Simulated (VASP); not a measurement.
# SnO2 (1T sheet) in VASP: notebook, part 2 of 2

VASP 6.6.1. Earlier steps stand in the parts before.

## (3) Single point, PBE

This run uses another cell than the first one, of 37.55 Å³/atom, 0.442 times its volume.

INCAR reads:

```
  PREC = Accurate
  ENCUT = 520
  EDIFF = 1E-6
  ISMEAR = 0
  SIGMA = 0.1
  LREAL = False
  LASPH = True
  NELM = 120
  ALGO = Normal
  ISIF = 2
  LWAVE = False
  LCHARG = False
  LDIPOL = True
  IDIPOL = 3
  DIPOL = 0.5 0.5 0.500
  GGA = PE
  NBANDS = 20
  GGA_COMPAT = False
  NELMDL = -8
```

KPOINTS reads:

```
regular mesh
0
Gamma
  6 6 1
```

POSCAR reads:

```
SnO2
1.0
    2.6881650000      0.0000000000      0.0000000000
   -1.3440820000      2.3280190000      0.0000000000
    0.0000000000      0.0000000000     18.0000000000
Sn O
1 2
Direct
    0.3333333300      0.6666666700      0.5000000000
    0.6666666700      0.3333333300      0.5615137900
    0.0000000000      0.0000000000      0.4384862100
```

Potentials or basis: VASP PAW PBE potentials, release 64 (Sn_d, O).

Run with:

```console
$ cat potpaw_PBE.64/Sn_d/POTCAR potpaw_PBE.64/O/POTCAR > POTCAR
$ mpirun -np 1 vasp_std > vasp.out
```

OUTCAR:

```text
PREC = Accurate
   ENCUT = 520
   EDIFF = 1E-6
   ISMEAR = 0
   LREAL = False
   LASPH = True
   NELM = 120
   ISIF = 2
   GGA = PE
   NELMDL = -8

 ion  position               nearest neighbor table
   1  0.333  0.667  0.500-   3 1.91   2 1.91   2 1.91   3 1.91   2 1.91   3 1.91
   2  0.667  0.333  0.562-   1 1.91   1 1.91   1 1.91
   3  0.000  0.000  0.438-   1 1.91   1 1.91   1 1.91

  LATTYP: Found a hexagonal cell.
 ALAT       =     2.6881650000
 C/A-ratio  =     6.6960175436

  Lattice vectors:

 A1 = (   2.6881650000,   0.0000000000,   0.0000000000)
 A2 = (  -1.3440820000,   2.3280190000,   0.0000000000)
 A3 = (   0.0000000000,   0.0000000000,  18.0000000000)

Analysis of symmetry for initial positions (statically):
=====================================================================
 Subroutine PRICEL returns:
 Original cell was already a primitive cell.

 Routine SETGRP: Setting up the symmetry group for a
 hexagonal supercell.

 Subroutine GETGRP returns: Found 12 space group operations
 (whereof  6 operations were pure point group operations)
 out of a pool of 24 trial point group operations.

The static configuration has the point symmetry C_3v.
 The point group associated with its full space group is D_3d.

Analysis of symmetry for dynamics (positions and initial velocities):
=====================================================================
 Subroutine PRICEL returns:
 Original cell was already a primitive cell.

 Routine SETGRP: Setting up the symmetry group for a
 hexagonal supercell.

 Subroutine GETGRP returns: Found 12 space group operations
 (whereof  6 operations were pure point group operations)
 out of a pool of 24 trial point group operations.

The dynamic configuration has the point symmetry C_3v.
 The point group associated with its full space group is D_3d.

 Subroutine INISYM returns: Found 12 space group operations
 (whereof  6 operations are pure point group operations),
 and found     1 'primitive' translations

----------------------------------------------------------------------------------------

                                     Primitive cell

  volume of cell :     112.6458

  direct lattice vectors                    reciprocal lattice vectors
     2.688165000  0.000000000  0.000000000     0.372000975  0.214774800  0.000000000
    -1.344082000  2.328019000  0.000000000     0.000000000  0.429549759  0.000000000
     0.000000000  0.000000000 18.000000000     0.000000000  0.000000000  0.055555556

  length of vectors
     2.688165000  2.688164594 18.000000000     0.429549694  0.429549759  0.055555556

  position of ions in fractional coordinates (direct lattice)
     0.333333330  0.666666670  0.500000000
     0.666666670  0.333333330  0.561513790
     0.000000000  0.000000000  0.438486210

  ion indices of the primitive-cell ions
   primitive index   ion index
                 1           1
                 2           2
                 3           3

----------------------------------------------------------------------------------------

 KPOINTS: regular mesh

Automatic generation of k-mesh.
 Grid dimensions read from file:
 generate k-points for:    6    6    1

 Generating k-lattice:

  Cartesian coordinates                     Fractional coordinates (reciprocal lattice)
     0.062000162  0.035795800  0.000000000     0.166666667  0.000000000  0.000000000
     0.000000000  0.071591626  0.000000000     0.000000000  0.166666667  0.000000000
     0.000000000  0.000000000  0.055555556     0.000000000  0.000000000  1.000000000

  Length of vectors
     0.071591616  0.071591626  0.055555556

  Shift w.r.t. Gamma in fractional coordinates (k-lattice)
     0.000000000  0.000000000  0.000000000

 Subroutine IBZKPT returns following result:
 ===========================================

 Found      7 irreducible k-points:

 Following reciprocal coordinates:
            Coordinates               Weight
  0.000000  0.000000  0.000000      1.000000
  0.166667  0.000000  0.000000      6.000000
  0.333333 -0.000000  0.000000      6.000000
  0.500000 -0.000000  0.000000      3.000000
  0.166667  0.166667  0.000000      6.000000
  0.333333  0.166667  0.000000     12.000000
  0.333333  0.333333  0.000000      2.000000
   k-points           NKPTS =      7   k-points in BZ     NKDIM =      7   number of bands    NBANDS=     20
   number of dos      NEDOS =    301   number of ions     NIONS =      3
   total plane-waves  NPLWV =  56000
   dimension x,y,z NGX =    20 NGY =   20 NGZ =  140
   dimension x,y,z NGXF=    40 NGYF=   40 NGZF=  280
   ions per type =               1   2
   NGX,Y,Z   is equivalent  to a cutoff of  12.37, 12.37, 12.93 a.u.
   NGXF,Y,Z  is equivalent  to a cutoff of  24.74, 24.74, 25.86 a.u.
 SYSTEM =  unknown system
   PREC   = accura    normal or accurate (medium, high low for compatibility)
   ISTART =      0    job   : 0-new  1-cont  2-samecut
   ICHARG =      2    charge: 1-file 2-atom 10-const
   ISPIN  =      1    spin polarized calculation?
   LNONCOLLINEAR =      F non collinear calculations
   LSORBIT =      F    spin-orbit coupling
   LASPH  =      T    aspherical Exc in radial PAW
   ENCUT  =  520.0 eV  38.22 Ry    6.18 a.u.   5.00  5.00 33.47*2*pi/ulx,y,z
   NELM   =    120;   NELMIN=  2; NELMDL= -8     # of ELM steps
   EDIFF  = 0.1E-05   stopping-criterion for ELM
   LREAL  =      F    real-space projection
[... 7 lines left out ...]
   TEBEG  =    0.0;   TEEND  =   0.0 temperature during run
   PSTRESS=    0.0 pullay stress
   NELECT =      26.0000    total number of electrons
   NUPDOWN=      -1.0000    fix difference up-down
   EMIN   =  10.00;   EMAX   =-10.00  energy-range for DOS
   EFERMI =   0.00;   METHOD = LEGACY
   ISMEAR =     0;   SIGMA  =   0.10  broadening in eV -4-tet -1-fermi 0-gaus
   EFERMI_NEDOS =   21; number of points for ismear=-14 and -15
   IALGO  =     38    algorithm
   IMIX   =      4    mixing-type and parameters
     AMIX     =   0.40;   BMIX     =  1.00
     AMIX_MAG =   1.60;   BMIX_MAG =  1.00
  volume/ion in A,a.u.               =      37.55       253.39
  Fermi-wavevector in a.u.,A,eV,Ry     =   1.004217  1.897695 13.720823  1.008452
  Thomas-Fermi vector in A             =   2.136819
   LORBIT       =      0    0 simple, 1 ext, 2 COOP (PROOUT), +10 PAW based schemes
   GGA     = PE    functional components
   LHFCALC =     F    Hartree Fock is set to
   AEXX    =    0.0000 exact exchange contribution
   IVDW    =     0    specifies the selected vdW correction
   LEPSILON=     F    determine dielectric tensor
   LRPA    =     F    only Hartree local field effects (RPA)
 non-spin polarized calculation
 Gauss-broadening in eV      SIGMA  =   0.10
  energy-cutoff  :      520.00
  volume of cell :      112.65
 maximum number of plane-waves:      3081
 NGX is ok and might be reduce to    20
   NGX =  9   NGY =  9   NGZ = 67

 number of electron      26.0000004 magnetization

 dipolmoment           0.000000      0.000000     -0.000000 electrons x Angstroem

 Free energy of the ion-electron system (eV)
  ---------------------------------------------------
  ext. energy  EPLUGINS =         0.00000000
  ---------------------------------------------------
  free energy    TOTEN  =       -13.62757108 eV

  energy without entropy =      -13.62757108  energy(sigma->0) =      -13.62757108

 E-fermi :  -3.9421     XC(G=0):  -3.6582

 val. band max:       -4.3971767057   @ k =   0.0000   0.0000   0.0000
 cond. band min:       0.7308632454   @ k =   0.0000   0.0000   0.0000
 fundamental gap:      5.1280399510
 Fermi energy:        -3.9421274926

 k-point     1 :       0.0000    0.0000    0.0000
  band No.  band energies     occupation
      1     -26.3272      2.00000
      2     -24.6567      2.00000
      3     -24.6567      2.00000
      4     -23.8719      2.00000
      5     -23.6567      2.00000
      6     -23.6567      2.00000
[... 12 lines left out ...]
     19       6.0053      0.00000
     20       7.5635      0.00000
[... 116 lines left out ...]
 k-point     7 :       0.3333    0.3333    0.0000
  band No.  band energies     occupation
      1     -26.1014      2.00000
      2     -26.1014      2.00000
      3     -24.0983      2.00000
      4     -24.0983      2.00000
      5     -23.5122      2.00000
      6     -19.7147      2.00000
[... 12 lines left out ...]
     19      11.5141      0.00000
     20      11.5141      0.00000

------------------------ aborting loop because EDIFF is reached ----------------------------------------

 vacuum level on the upper side and lower side of the slab       (xc-potential included)        -0.128        -0.128

  FORCE on cell =-STRESS in cart. coord.  units (eV):
  Direction    XX          YY          ZZ          XY          YZ          ZX
  --------------------------------------------------------------------------------------
  -------------------------------------------------------------------------------------
  Total       29.7989883     29.7989837     10.5546720      0.0000064      0.0000000      0.0000000
  in kB      423.8353280    423.8352626    150.1206295      0.0000910      0.0000000      0.0000000
  external PRESSURE =     332.5970734 kB  Pullay stress =       0.0000000 kB

 VOLUME and BASIS-vectors are now :
 -----------------------------------------------------------------------------
  energy-cutoff  :      520.00
  volume of cell :      112.65
      direct lattice vectors                 reciprocal lattice vectors
     2.688165000  0.000000000  0.000000000     0.372000975  0.214774800  0.000000000
    -1.344082000  2.328019000  0.000000000     0.000000000  0.429549759  0.000000000
     0.000000000  0.000000000 18.000000000     0.000000000  0.000000000  0.055555556

 POSITION                                       TOTAL-FORCE (eV/Angst)
 -----------------------------------------------------------------------------------
      0.00000      1.55201      9.00000         0.000000      0.000000      0.000000
      1.34408      0.77601     10.10725         0.000000      0.000000      4.797214
      0.00000      0.00000      7.89275        -0.000000      0.000000     -4.797214
 -----------------------------------------------------------------------------------
    total drift:                               -0.000014      0.000008     -0.000079

  FREE ENERGIE OF THE ION-ELECTRON SYSTEM (eV)
  ---------------------------------------------------
  free  energy   TOTEN  =       -13.6275710781 eV

  energy  without entropy=      -13.6275710781  energy(sigma->0) =      -13.62757108

 vacuum level on the upper side and lower side of the slab         4.234         4.234
```

OSZICAR:

```text
N       E                     dE             d eps       ncg     rms          rms(c)
DAV:   1     0.302648492361E+03    0.30265E+03   -0.13290E+04   284   0.136E+03
DAV:   2     0.184898303714E+02   -0.28416E+03   -0.27194E+03   364   0.400E+02
DAV:   3    -0.158282416022E+02   -0.34318E+02   -0.34222E+02   348   0.148E+02
[... 16 lines left out ...]
DAV:  20    -0.136275496468E+02   -0.27688E-04   -0.13772E-06   288   0.128E-02    0.783E-04
DAV:  21    -0.136275673593E+02   -0.17713E-04   -0.96846E-07   260   0.847E-03    0.138E-03
DAV:  22    -0.136275689165E+02   -0.15572E-05   -0.10440E-07   276   0.744E-03    0.310E-04
DAV:  23    -0.136275709986E+02   -0.20821E-05   -0.56122E-08   240   0.165E-03    0.172E-04
DAV:  24    -0.136275710781E+02   -0.79479E-07   -0.54933E-09   264   0.108E-03
   1 F= -.13627571E+02 E0= -.13627571E+02  d E =-.318568E-11
```

stdout:

```text
POSCAR found type information on POSCAR SnO
 POSCAR found :  2 types and       3 ions
 scaLAPACK will be used
 LDA part: xc-table for (Slater+PW92), standard interpolation
 POSCAR, INCAR and KPOINTS ok, starting setup
 FFT: planning ... GRIDC
 FFT: planning ... GRID_SOFT
 FFT: planning ... GRID
 WAVECAR not read
 entering main loop
```

It took 28 s on 1 thread of AMD EPYC 7R43 (Zen 3), shared host; peak memory 0.19 GiB.

Results:

```yaml
Free_energy: -13.6276 eV
Largest_force: 4.797 eV/Å
Band_gap_on_the_k_mesh: 5.13 eV, direct
```

Forces in eV/Å, atoms in the order of the input:
```
Sn   0.000  0.000  0.000
O    0.000  0.000  4.797
O    0.000  0.000 -4.797
```

Caveat: the k points lie up to 0.45 Å⁻¹ apart; spin-orbit coupling is left out, which moves the levels of the heavy elements.

## (4) Single point, PBE

This run uses another cell than the first one, of 37.55 Å³/atom, 0.442 times its volume.

INCAR reads:

```
  PREC = Accurate
  ENCUT = 520
  EDIFF = 1E-6
  ISMEAR = 0
  SIGMA = 0.1
  LREAL = F
  LASPH = T
  NELM = 120
  ALGO = Normal
  ISIF = 2
  LWAVE = F
  LCHARG = T
  LDIPOL = T
  IDIPOL = 3
  DIPOL = 0.5 0.5 0.500
  GGA = PE
  LELF = T
  LVHAR = T
  LVACPOTAV = T
  NBANDS = 20
  GGA_COMPAT = F
  NELMDL = -8
```

KPOINTS reads:

```
Automatic mesh
0
Gamma
  12 12 1
```

POSCAR is that of step 3.

Run with:

```console
$ cat potpaw_PBE.64/Sn_d/POTCAR potpaw_PBE.64/O/POTCAR > POTCAR
$ mpirun -np 1 vasp_std > vasp.out
```

Run time: 70 s. Hardware: 1 thread of AMD EPYC 7R43 (Zen 3), shared host; peak memory 0.2 GiB.

Results (log left out):

| Quantity | Value |
| --- | --- |
| Free energy | -13.6290 eV |
| Largest force | 4.798 eV/Å |
| Band gap on the k mesh | 5.13 eV, direct |

Forces in eV/Å, atoms in the order of the input:
```
Sn   0.000  0.000  0.000
O    0.000  0.000  4.798
O    0.000  0.000 -4.798
```

Levels at points of the mesh, in eV from the valence-band top:
```
           k point  band 9  band 10  band 11  band 12  band 13  band 14  band 15  band 16  band 17  band 18
(0.00, 0.00, 0.00)   -2.10    -1.25    -1.25     0.00     0.00     5.13     7.85     8.50     8.56     9.46
(0.50, 0.00, 0.00)   -6.52    -3.15    -2.86    -0.58    -0.29     7.73     8.68    13.10    14.27    14.52
```

Caveat: spin-orbit coupling is left out, which moves the levels of the heavy elements.

## (5) Single point, PBE

INCAR reads:

```
  ALGO = Normal
  DIPOL = 0.5 0.5 0.319
  EDIFF = 1E-6
  ENCUT = 520
  GGA = PE
  GGA_COMPAT = F
  IDIPOL = 3
  ISIF = 2
  ISMEAR = 0
  LASPH = T
  LCHARG = F
  LDIPOL = T
  LREAL = F
  LWAVE = F
  NBANDS = 20
  NELM = 120
  NELMDL = -8
  PREC = Accurate
  SIGMA = 0.1
```

KPOINTS reads:

```
k-points
0
Gamma
  12 12 1
```

POSCAR reads:

```
SnO2
1.0
    3.2274976514     -0.0000003466      0.0000000000
   -1.6137485255      2.7950951301      0.0000000000
    0.0000000000      0.0000000000     28.2289928800
Sn O
1 2
Direct
    0.3333333333      0.6666666667      0.3188211509
    0.6666666667      0.3333333333      0.3546601387
    0.0000000000      0.0000000000      0.2829821632
```

Run with:

```console
$ cat potpaw_PBE.64/Sn_d/POTCAR potpaw_PBE.64/O/POTCAR > POTCAR
$ mpirun -np 1 vasp_std > vasp.out
```

It took 2.3 min on 1 thread of AMD EPYC 7R43 (Zen 3), shared host; peak memory 0.35 GiB.

It converged, with:

| Property | Result |
| --- | --- |
| Free energy | -18.1830 eV |
| Largest force | 0.050 eV/Å |
| Band gap on the k mesh | 2.59 eV, indirect (least direct gap 3.15 eV) |

Forces on the atoms (eV/Å):
```
Sn   0.000  0.000  0.000
O    0.000  0.000  0.050
O    0.000  0.000 -0.050
```

Levels at points of the mesh, in eV from the valence-band top:
| k point | band 9 | band 10 | band 11 | band 12 | band 13 | band 14 | band 15 | band 16 | band 17 | band 18 |
| --- | --- | --- | --- | --- | --- | --- | --- | --- | --- | --- |
| (0.00, 0.00, 0.00) | -1.17 | -1.17 | -0.73 | -0.73 | -0.56 | 2.59 | 5.75 | 8.10 | 8.13 | 8.43 |
| (0.50, 0.00, 0.00) | -4.11 | -2.86 | -1.14 | -0.38 | -0.12 | 5.37 | 7.41 | 10.39 | 11.50 | 12.24 |

Caveat: spin-orbit coupling is left out, which moves the levels of the heavy elements.

## (6) Single point, PBE

INCAR reads:

```
SYSTEM = SnO2
PREC = Accurate
ENCUT = 520
EDIFF = 1E-6
ISMEAR = 0
SIGMA = 0.02
LREAL = .FALSE.
LASPH = .TRUE.
NELM = 60
ALGO = Normal
ISIF = 2
LWAVE = .FALSE.
LCHARG = .FALSE.
LDIPOL = .TRUE.
IDIPOL = 3
DIPOL = 0.5 0.5 0.319
GGA = PE
NBANDS = 20
```

KPOINTS reads:

```
regular mesh
0
G
  12 12 1
  0 0 0
```

POSCAR is that of step 5.

Potentials or basis: VASP PAW PBE potentials, release 64 (Sn_d, O).

Run with:

```console
$ cat potpaw_PBE.64/Sn_d/POTCAR potpaw_PBE.64/O/POTCAR > POTCAR
$ mpirun -np 1 vasp_std > vasp.out
```

Wall time 2.5 min (1 thread of Intel Xeon Platinum 8259CL at 2.50GHz (Skylake/Cascade Lake), shared host); peak memory 0.38 GiB.

The run converged. Its results:

- Free energy: -18.1830 eV
- Largest force: 0.050 eV/Å
- Band gap on the k mesh: 2.59 eV, indirect (least direct gap 3.15 eV)

Forces on the atoms (eV/Å):
```
Sn   0.000  0.000  0.000
O    0.000  0.000  0.050
O    0.000  0.000 -0.050
```

Levels at points of the mesh, in eV from the valence-band top:
| k point | band 11 | band 12 | band 13 | band 14 | band 15 | band 16 |
| --- | --- | --- | --- | --- | --- | --- |
| (0.00, 0.00, 0.00) | -0.73 | -0.73 | -0.56 | 2.59 | 5.75 | 8.10 |
| (0.50, 0.00, 0.00) | -1.14 | -0.38 | -0.12 | 5.37 | 7.41 | 10.39 |

Caveat: spin-orbit coupling is left out, which moves the levels of the heavy elements.

## (7) The runs side by side

| cell | k mesh | smearing | gap on the mesh (eV) | largest force (eV/Å) |
| --- | --- | --- | --- | --- |
| a = 3.227, b = 3.227, c = 28.229 Å, angles 90.0, 90.0, 120.0°, 3 atoms | 12 × 12 × 1 | gaussian 0.1 eV | 2.59 | 0.05 |
| a = 2.688, b = 2.688, c = 18.000 Å, angles 90.0, 90.0, 120.0°, 3 atoms | 6 × 6 × 1 | gaussian 0.1 eV | 5.13 | 4.80 |
| a = 2.688, b = 2.688, c = 18.000 Å, angles 90.0, 90.0, 120.0°, 3 atoms | 12 × 12 × 1 | gaussian 0.1 eV | 5.13 | 4.80 |
| a = 3.227, b = 3.227, c = 28.229 Å, angles 90.0, 90.0, 120.0°, 3 atoms | 12 × 12 × 1 | gaussian 0.02 eV | 2.59 | 0.05 |

Alike in all rows: task single point; level PBE; potentials or basis VASP PAW PBE potentials, release 64 (Sn_d, O); no spin polarisation; cutoff (eV) 520.

Caveats: some runs use coarse meshes; spin-orbit coupling is left out, which moves the levels of the heavy elements.

Absolute energies hang on the potentials; compare differences alone.
